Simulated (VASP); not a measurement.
## InGaSe: relaxation of cell and atoms with PBE

InGaSe:

```xyz
3
Lattice="3.9255 0.0000 0.0000 0.0000 3.9255 0.0000 0.0000 0.0000 5.3568" Properties=species:S:1:pos:R:3 pbc="T T T"
In    0.0000    0.0000    0.0000
Ga    1.9628    1.9628    2.6784
Se    0.0000    0.0000    2.6784
```

The cell was generated, and may not be a known phase.

* Program: VASP 6.6.1
* Task: relaxation of cell and atoms
* Functional: PBE
* Potentials or basis: VASP PAW PBE potentials, release 64 (In_d, Ga_d, Se)
* Cutoff: 500 eV
* k mesh: 4 × 4 × 3
* Occupations: gaussian, width 0.15 eV
* Spin: no spin polarisation
* Dipole correction: no
* Further INCAR settings: ALGO = Normal; EDIFF = 1e-07; IBRION = 2; EDIFFG = -0.08; NSW = 36; ISIF = 3

```
Relaxed volume                        : 31.22 Å³/atom
Relaxed cell                          : a = 3.784 Å, b = 3.784 Å, c = 6.542 Å, α = 90.00°, β = 90.00°, γ = 90.00°
Space group after relaxing (to 0.1 Å) : P4/mmm (No. 123)
Energy gained by relaxing             : 200.6 meV/atom
Ionic steps                           : 10
Pressure after relaxing               : -0.1 GPa
Band gap on the k mesh                : zero (bands 16 and 17 overlap by 1.24 eV)
```

Stress tensor (GPa, compression positive):
```
 0.00  0.00  0.00
 0.00  0.00  0.00
 0.00  0.00 -0.19
```

The path:
```csv
step,energy change (eV),largest force (eV/Å),pressure (GPa),volume (Å³)
1,0.0000,0.0000,4.62,82.55
2,-0.3594,0.0000,0.57,92.25
3,-0.4385,0.0000,-1.32,98.99
4,-0.4401,0.0000,-1.68,100.52
5,-0.5533,0.0000,-1.44,97.92
6,-0.5296,0.0000,1.33,92.49
7,-0.5961,0.0000,-0.74,95.87
8,-0.5976,0.0000,-0.46,95.37
9,-0.5976,0.0000,-0.52,95.48
10,-0.6017,0.0000,-0.06,93.67
```

Final structure:
```
CELL_PARAMETERS angstrom
3.78391 0.00000 0.00000
0.00000 3.78391 0.00000
0.00000 0.00000 6.54239
ATOMIC_POSITIONS crystal
In 0.00000 0.00000 0.00000
Ga 0.50000 0.50000 0.50000
Se 0.00000 0.00000 0.50000
```

Levels at points of the mesh, in eV from the Fermi level:
```tsv
k point	band 12	band 13	band 14	band 15	band 16	band 17	band 18	band 19	band 20
(0.00, 0.00, 0.00)	-5.70	-4.41	-3.27	-2.76	-2.76	2.81	4.53	4.53	4.85
(0.50, 0.00, 0.00)	-7.57	-4.18	-3.25	-1.49	-0.84	0.42	2.12	2.30	3.01
(0.50, 0.50, 0.00)	-5.27	-5.27	-4.72	-2.67	-2.65	0.57	0.57	2.14	4.27
```

Run time: 2.8 min on 1 thread of Intel(R) Xeon(R) Processor (Emerald Rapids), with other jobs on the host, peak memory 0.2 GiB.

Caveat: the k points lie up to 0.42 Å⁻¹ apart in the final cell, too coarse for converged energies and pressures of a metal; a cell axis changed by over 15 % at a fixed basis, so the end point is rough; spin-orbit coupling is left out, which moves the levels of the heavy elements.
